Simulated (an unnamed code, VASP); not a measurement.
# Cs in VASP and in the unnamed code

```xyz
8
Lattice="9.5958 0.0000 0.0000 0.0000 9.5958 0.0000 0.0000 0.0000 9.5958" Properties=species:S:1:pos:R:3 pbc="T T T"
Cs    0.0000    0.0000    0.0000
Cs    4.7979    4.7979    4.7979
Cs    2.3990    0.0000    4.7979
Cs    7.1969    0.0000    4.7979
Cs    4.7979    2.3990    0.0000
Cs    4.7979    7.1969    0.0000
Cs    0.0000    4.7979    2.3990
Cs    0.0000    4.7979    7.1969
```

Alike in both runs: task relaxation of cell and atoms; functional RPBE; k mesh 3 × 3 × 3; occupations fermi-dirac, width 0.1 eV; no spin polarisation.

```csv
,VASP,unnamed code
version,VASP 6.6.1,unnamed code
potentials or method,"VASP PAW PBE potentials, release 64 (Cs_sv), cutoff 600 eV","plane waves (420 eV) with PAW, scalar-relativistic"
valence electrons in the cell,72,72
```

VASP gave:

- relaxed volume (Å³/atom): 132.42
- relaxed length of the cell vector where the two differ most in proportion (Å): 10.194

Q: Which values does the unnamed code return?

A: Relaxed volume (Å³/atom): 132.41; relaxed length of the cell vector where the two differ most in proportion (Å): 10.194.

VASP's potentials were made for PBE, not for RPBE.

Spin-orbit coupling is off throughout. Noted on VASP's run: the volume moved by over 15 %.

Run times:

- unnamed code: 23 s of wall time on 4 threads of an Arm Neoverse V1, started by `dft run input.yaml --threads 4 --pin off --max-ram 8192MiB --backend cpu --events-out ev --progress --plain --runs-dir out`.

Each run was timed once on a host shared with other jobs, which can slow it. The unnamed code's time covers its whole relaxation, of 5 steps. The unnamed code was a development build. These times show the scale of the cost.
